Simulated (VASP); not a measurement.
WS2: relaxation of the atoms with PBE+D3(BJ)

The system is WS2, a slab with vacuum.

```
CELL_PARAMETERS angstrom
3.28613 0.00000 0.00000
-1.64306 2.84587 0.00000
0.00000 0.00000 32.29053
ATOMIC_POSITIONS crystal
S 0.33333 0.66667 0.45120
S 0.33333 0.66667 0.54881
W 0.66667 0.33333 0.50001
```

This cell differs from its parent crystal: biaxial strain +0.040.

```json
{
  "Program": "VASP 6.6.1",
  "Task": "relaxation of the atoms",
  "Functional": "PBE",
  "Dispersion": "D3(BJ)",
  "Potentials or basis": "VASP PAW PBE potentials, release 64 (S, W_sv)",
  "Cutoff": "520 eV",
  "k mesh": "12 × 12 × 1",
  "Occupations": "gaussian, width 0.02 eV",
  "Spin": "no spin polarisation",
  "Dipole correction": "yes",
  "Further INCAR settings": "ALGO = Normal; EDIFF = 1e-06; IBRION = 2; EDIFFG = -0.01; NSW = 60"
}
```

* Energy gained by relaxing: 11.2 meV/atom
* Ionic steps: 3
* Band gap on the k mesh: 1.08 eV (least direct gap 1.44 eV)
* Dispersion energy per atom: -0.288 eV

The path:
```tsv
step	energy change (eV)	largest force (eV/Å)	pressure (GPa)
1	0.0000	0.7754	-2.01
2	-0.0331	0.0992	-1.39
3	-0.0337	0.0011	-1.30
```

Final structure:
```yaml
crystal:
  lattice:
    - [3.28613, 0.00000, 0.00000]
    - [-1.64306, 2.84587, 0.00000]
    - [0.00000, 0.00000, 32.29053]
  atoms:
    - { symbol: S, position: [0.33333, 0.66667, 0.45252] }
    - { symbol: S, position: [0.33333, 0.66667, 0.54749] }
    - { symbol: W, position: [0.66667, 0.33333, 0.50001] }
```

Levels at points of the mesh, in eV from the valence-band top:
| k point | band 9 | band 10 | band 11 | band 12 | band 13 | band 14 | band 15 | band 16 | band 17 |
| --- | --- | --- | --- | --- | --- | --- | --- | --- | --- |
| (0.00, 0.00, 0.00) | -3.35 | -2.15 | -2.15 | -2.04 | 0.00 | 2.36 | 2.36 | 2.62 | 2.62 |
| (0.50, 0.00, 0.00) | -4.56 | -3.75 | -2.14 | -1.85 | -1.12 | 2.13 | 2.56 | 3.67 | 4.27 |

It took 3 min on 1 thread of Oxide Virtual Turin-like Processor, with other jobs on the host, peak memory 0.41 GiB.

Caveat: the cell differs from its parent crystal (biaxial strain +0.040); spin-orbit coupling is left out, which moves the levels of the heavy elements.
